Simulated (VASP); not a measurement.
A run of VASP 6.6.1 is set up as follows.

Contents of INCAR:

```
ALGO = Normal
EDIFF = 1E-6
ENCUT = 520
GGA = PE
ISIF = 2
ISMEAR = 0
LASPH = True
LCHARG = False
LREAL = False
LWAVE = False
NBANDS = 32
NELM = 100
PREC = Accurate
SIGMA = 0.1
```

Contents of KPOINTS:

```
k-points
0
Gamma
  6 6 4
```

POSCAR

```
Zn2SnN2
1.0
    4.5553906000      0.0000000000      0.0000000000
   -2.2776953000      3.9450839800      0.0000000000
    0.0000000000      0.0000000000      4.1517045600
Zn Sn N
2 1 2
Direct
    0.3333333300      0.6666666700      0.0000000000
    0.6666666700      0.3333333300      0.0000000000
    0.0000000000      0.0000000000      0.0000000000
    0.3333333300      0.6666666700      0.5000000000
    0.6666666700      0.3333333300      0.5000000000
```

Potentials or basis: VASP PAW PBE potentials, release 64 (Zn, Sn_d, N).

Launch:

```sh
$ cat potpaw_PBE.64/Zn/POTCAR potpaw_PBE.64/Sn_d/POTCAR potpaw_PBE.64/N/POTCAR > POTCAR
$ mpirun -np 1 vasp_std > vasp.out
```

(1) Estimate the pressure.

(2) Predict the band gap on the k mesh.

Answers

(1) 3.8 GPa.

(2) zero (band 24 reaches 5.40 eV, above the bottom of band 25 at 3.93 eV).

Caveat: the k points lie up to 0.38 Å⁻¹ apart; spin-orbit coupling is left out, which moves the levels of the heavy elements.

The PBE single point behind this (5 atoms in its input) took 31 s of wall time on one MPI rank of Intel Xeon 6975P-C (Granite Rapids). The host was shared with other jobs.
